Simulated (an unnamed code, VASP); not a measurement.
## One calculation of SnSe2, two programs

```
Sn Se
1.0
     3.78542    0.00000    0.00000
    -1.89271    3.27827    0.00000
     0.00000    0.00000    6.09482
Sn Se
1 2
Cartesian
  0.0000 0.0000 0.0000
  0.0000 2.1855 1.6114
  1.8927 1.0928 4.4834
```

Change from the starting cell: volume scaled by 0.98, ions relaxed.

Alike in both runs: functional PBE; k mesh 13 × 13 × 7; occupations fermi-dirac, width 0.02 eV; no spin polarisation.

The unnamed code relaxed the structure, and its values are those at the end. VASP's run is a single point on that final structure, the one shown.

|  | VASP | unnamed code |
| --- | --- | --- |
| version | VASP 6.6.1 | unnamed code |
| potentials or method | VASP PAW PBE potentials, release 64 (Sn_d, Se) | plane-wave PAW, scalar-relativistic |
| plane-wave cutoff (eV) | 520 | 420 |
| valence electrons in the cell | 26 | 46 |

```tsv
	VASP	unnamed code	unnamed code less VASP
pressure (GPa)	3.6	3.6	-0.08
rms of the force components (eV/Å)	0.003	0.004	+0.0011
```

With one functional, cell and mesh, what is left measures potentials, basis and numerics. VASP's potentials hold 26 valence electrons a cell and the unnamed code's 46, so a difference there can come from the potentials and not from the codes. The unnamed code's warnings: stress scf threshold loose.

Cost of the runs:

- unnamed code: 36 s of wall time on 1 thread of an Arm Neoverse V2, started by `dft run input.yaml --threads 1 --pin off --max-ram 3072MiB --backend cpu --events-out ev --progress --plain --runs-dir out`.

Each time is that of a single run on a shared host, so it is rough. The unnamed code's time covers its whole relaxation, of 3 steps. The unnamed code was a development build. These times show the scale of the cost.
